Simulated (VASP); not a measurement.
Here is a VASP 6.6.1 calculation.

INCAR

```
SYSTEM = Mg4O
ALGO = Normal
DIPOL = 0.5 0.5 0.336
EDIFF = 1E-7
EDIFFG = -0.025
ENCUT = 520
GGA = PS
IBRION = 2
IDIPOL = 3
ISIF = 2
ISMEAR = 0
LASPH = .True.
LCHARG = .False.
LDIPOL = .True.
LREAL = .False.
LWAVE = .False.
NELM = 100
NSW = 36
PREC = Accurate
SIGMA = 0.1
```

File KPOINTS:

```
k-points
0
Gamma
  8 5 1
  0 0 0
```

The input POSCAR:

```
Mg4O
1.0
    3.1881999939      0.0000000000      0.0000000000
    0.0000000000      5.1084658709      0.0000000000
    0.0000000000      0.0000000000     19.1358427726
Mg O
4 1
Selective dynamics
Direct
    0.0000000000      0.7500000000      0.2090318178  F F F
    0.5000000000      0.2500000000      0.2571276385  F F F
    0.5000000000      0.7500000000      0.3576109084  F F F
    0.0000000000      0.2500000000      0.3990335238  F F F
    0.1250000000      0.5000000000      0.4554721146  F F T
```

Potentials or basis: VASP PAW PBE potentials, release 64 (Mg, O).

Run with:

```sh
$ cat potpaw_PBE.64/Mg/POTCAR potpaw_PBE.64/O/POTCAR > POTCAR
$ mpirun -np 1 vasp_std > vasp.out
```

Q: Predict the energy gained by relaxing.

A: 4.3 meV/atom.

Q: Predict the band gap on the k mesh.

A: Zero (bands 7 and 8 overlap by 0.51 eV).

The path:
```csv
step,energy change (eV),largest force on free atoms (eV/Å),pressure (GPa)
1,0.0000,0.6455,-0.17
2,-0.0155,0.3484,-0.01
3,-0.0215,0.0013,0.17
```

Caveat: the PAW data sets were made with another functional, which shifts forces and pressure a little.

Timing: the PBEsol relaxation behind this (5 atoms in its input) took 4.4 min on one MPI rank of Intel Xeon (Emerald Rapids). The host was shared with other jobs.
